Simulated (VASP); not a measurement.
Here is a VASP 6.6.1 calculation.

POSCAR

```
Os
1.0
    2.7338766842      0.0000000000      0.0000000000
   -1.3669383421      2.3676066593      0.0000000000
    0.0000000000      0.0000000000      4.3101583078
Os
2
Direct
    0.3333333333      0.6666666667      0.2500000000
    0.6666666667      0.3333333333      0.7500000000
```

INCAR.step1

```
PREC = Accurate ; ENCUT = 620
ISMEAR = -1 ; SIGMA = 0.05
LREAL = False ; LASPH = True
NELM = 120 ; NBANDS = 23
GGA = PE ; ALGO = Normal
EDIFF = 1E-5 ; LWAVE = True
LCHARG = False ; GGA_COMPAT = False
```

Contents of INCAR.step2:

```
PREC = Accurate ; ENCUT = 620
EDIFF = 1E-6 ; ISMEAR = -1
SIGMA = 0.05 ; LREAL = False
LASPH = True ; NELM = 120
ALGO = Normal ; ISIF = 2
LWAVE = False ; LCHARG = False
METAGGA = R2SCAN ; LMIXTAU = True
NBANDS = 23 ; ISTART = 1
GGA_COMPAT = False
```

File KPOINTS:

```
regular mesh
0
Gamma
  20 20 12
```

Potentials or basis: VASP PAW PBE potentials, release 64 (Os_sv_GW).

The run is started by

```console
$ cat potpaw_PBE.64/Os_sv_GW/POTCAR > POTCAR
$ cp INCAR.step1 INCAR
$ mpirun -np 1 vasp_std > vasp.out
$ cp INCAR.step2 INCAR
$ mpirun -np 1 vasp_std > vasp.out
```

Q: What does it give for the band gap on the k mesh?

A: Zero (bands 16 and 17 overlap by 4.17 eV).

Q: Predict the pressure.

A: 1.2 GPa.

Caveat: the PAW data sets were made with another functional, which shifts forces and pressure a little; spin-orbit coupling is left out, which moves the levels of the heavy elements.

Cost: the r2SCAN single point behind this (2 atoms in its input) took 12 min of wall time on one MPI rank of Intel Xeon Platinum 8259CL (Skylake/Cascade Lake). The host was shared with other jobs.
